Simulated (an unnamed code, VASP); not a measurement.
# One calculation of SnO2, two programs

INCAR

```
SYSTEM = SnO2
PREC = Accurate
ENCUT = 520
EDIFF = 1E-7
ISMEAR = 0
SIGMA = 0.05
LREAL = .False.
LASPH = .True.
NELM = 60
ALGO = Normal
ISIF = 2
LWAVE = .False.
LCHARG = .False.
NBANDS = 35
```

File KPOINTS:

```
regular mesh
0
Gamma
  6 6 8
  0 0 0
```

File POSCAR:

```
SnO2
1.0
    4.7201335122      0.0000000000      0.0000000000
    0.0000000000      4.7206343096      0.0000000000
    0.0000000000      0.0000000000      3.1888226875
Sn O
2 4
Direct
    0.5043370621      0.5050091299      0.5000000000
   -0.0043459583      0.0050168105      0.0000000000
    0.2817397811      0.3278487220      0.0000000000
    0.7496803014      0.1349558476      0.5000000000
    0.2182932229      0.8278771306      0.5000000000
    0.7503527026      0.6349274389      0.0000000000
```

Input for the unnamed code:

```yaml
crystal:
  lattice:
    - [4.7201335122, 0.0, 0.0]
    - [0.0, 4.7206343096, 0.0]
    - [0.0, 0.0, 3.1888226875]
  atoms:
    - { symbol: Sn, position: [0.5043370621, 0.5050091299, 0.5] }
    - { symbol: Sn, position: [-0.0043459583, 0.0050168105, 0.0] }
    - { symbol: O, position: [0.2817397811, 0.327848722, 0.0] }
    - { symbol: O, position: [0.7496803014, 0.1349558476, 0.5] }
    - { symbol: O, position: [0.2182932229, 0.8278771306, 0.5] }
    - { symbol: O, position: [0.7503527026, 0.6349274389, 0.0] }
basis:
  ecutwfc: 520.0
kpoints:
  mp_grid: { grid: [6, 6, 8] }
hamiltonian:
  xc: lda
  pseudopotentials: { kind: paw, paw: { folder: soft_1 } }
scf:
  occupations: { method: gaussian, width: 0.05 }
output:
  forces: true
  stress: true
  eigenvalues: true
```

Change from the starting cell: mode 4 frozen in at -0.269 Å and mode 7 at +0.116 Å (largest displacements).

Alike in both runs: task single point; functional LDA; k mesh 6 × 6 × 8; occupations gaussian, width 0.05 eV; no spin polarisation.

|  | VASP | unnamed code |
| --- | --- | --- |
| version | VASP 6.6.1 | unnamed code |
| potentials or method | VASP PAW LDA potentials, release 64 (Sn_d, O) | scalar-relativistic, plane waves, PAW |
| plane-wave cutoff (eV) | 520 | 520 |
| valence electrons in the cell | 52 | 52 |

```tsv
	VASP	unnamed code	unnamed code less VASP
gap on the k mesh at the Fermi level (eV)	1.44	1.42	-0.017
least direct gap on the mesh (eV)	1.47	1.46	-0.015
pressure (GPa)	-2.7	-3.9	-1.26
traceless stress, the component that is largest in VASP (GPa)	-0.97	-0.87	+0.095
rms of the force components (eV/Å)	0.290	0.298	+0.0081
```

The unnamed code warns that its potentials were made for another functional, while VASP's fit it. LDA's correlation is that of Perdew and Zunger in VASP and of Perdew and Wang (1992) in the unnamed code. Atom by atom the forces differ by 0.016 eV/Å (rms over components).

How long it took:

|  | unnamed code | VASP |
| --- | --- | --- |
| wall time | 13 s | not given |
| run on | 2 threads | 1 core |
| processor | Intel Xeon Platinum 8375C (Ice Lake) | Intel Xeon 8259CL |
| launch command | `dft run input.yaml --threads 2 --pin off --max-ram 4096MiB --backend cpu --events-out ev --progress --plain --runs-dir out` | `mpirun -np 1 vasp_std > vasp.out` |

Each time is that of a single run on a host shared with other jobs, which can slow it. A run may also have computed things that aren't shown. The unnamed code was a development build. These times show the scale of the cost.
